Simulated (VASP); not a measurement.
AlCu3, 4 atoms in the cell. It takes space group Pm-3m (No. 221, cubic). The conventional cell has a = 3.631 Å, b = 3.631 Å, c = 3.631 Å, α = 90.00°, β = 90.00°, γ = 90.00°. Within 3.4 Å of Al (site symmetry m-3m) lie 12 Cu at 2.57 Å. Within 3.4 Å of Cu (site symmetry 4/mmm) lie 4 Al at 2.57 Å and 8 Cu at 2.57 Å. 

| Quantity | Value |
| --- | --- |
| Program | VASP 6.6.1 |
| Task | relaxation of cell and atoms |
| Functional | PBEsol |
| Potentials or basis | VASP PAW PBE potentials, release 64 (Al, Cu) |
| Cutoff | 600 eV |
| k mesh | 6 × 6 × 6 |
| Occupations | gaussian, width 0.05 eV |
| Spin | no spin polarisation |
| Dipole correction | no |
| Further INCAR settings | ALGO = Normal; EDIFF = 1e-07; IBRION = 2; EDIFFG = -0.03; NSW = 60; ISIF = 3 |

Potentials or basis: VASP PAW PBE potentials, release 64 (Al, Cu).

The run is started by

```console
$ cat potpaw_PBE.64/Al/POTCAR potpaw_PBE.64/Cu/POTCAR > POTCAR
$ mpirun -np 1 vasp_std > vasp.out
```

Hardware: 1 thread of Intel(R) Xeon(R) Processor (Emerald Rapids), on a shared host.

Task: Estimate the wall time of this run.

Result: Run time: 41 s on 1 thread of Intel(R) Xeon(R) Processor (Emerald Rapids) (shared host), peak memory 0.18 GiB. Counts: scf iterations 24, k points 20, ion steps 2.
